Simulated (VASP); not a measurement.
Set up this calculation in VASP 6.6.1, as the native input.

```yaml
Task: single point
Functional: PBE
Dispersion: D3(BJ)
Potentials_or_basis: VASP PAW PBE potentials, release 64 (Si)
Cutoff: 400 eV
k_mesh: 15 × 15 × 1
Occupations: gaussian, width 0.1 eV
Spin: no spin polarisation
Dipole_correction: yes
Further_INCAR_settings: ALGO = Normal; EDIFF = 1e-06; NBANDS = 11; NELMDL = -8
```

The structure of Si lies in POSCAR:

```
Si
1.0
    3.8540000000      0.0000000000      0.0000000000
   -1.9270000000      3.3376619062      0.0000000000
    0.0000000000      0.0000000000     28.0000000000
Si
2
Direct
    0.3333333333      0.6666666667      0.5025535714
    0.6666666667      0.3333333333      0.4974464286
```

The input as run:

INCAR

```
  PREC = Accurate
  ENCUT = 400
  EDIFF = 1E-6
  ISMEAR = 0
  SIGMA = 0.1
  LREAL = F
  LASPH = T
  NELM = 120
  ALGO = Normal
  ISIF = 2
  LWAVE = F
  LCHARG = F
  LDIPOL = T
  IDIPOL = 3
  DIPOL = 0.5 0.5 0.500
  GGA = PE
  IVDW = 12
  NBANDS = 11
  GGA_COMPAT = F
  NELMDL = -8
```

KPOINTS

```
Automatic mesh
0
Gamma
  15 15 1
```

Potentials or basis: VASP PAW PBE potentials, release 64 (Si).

Launch:

```bash
$ cat potpaw_PBE.64/Si/POTCAR > POTCAR
$ mpirun -np 1 vasp_std > vasp.out
```

Results of the run:

- Largest force: 0.132 eV/Å
- Band gap on the k mesh: zero (filled and empty bands touch)
- Dispersion energy per atom: -0.190 eV

Run time: 110 s on 1 thread of Intel Xeon 8481C (shared host), peak memory 0.41 GiB.
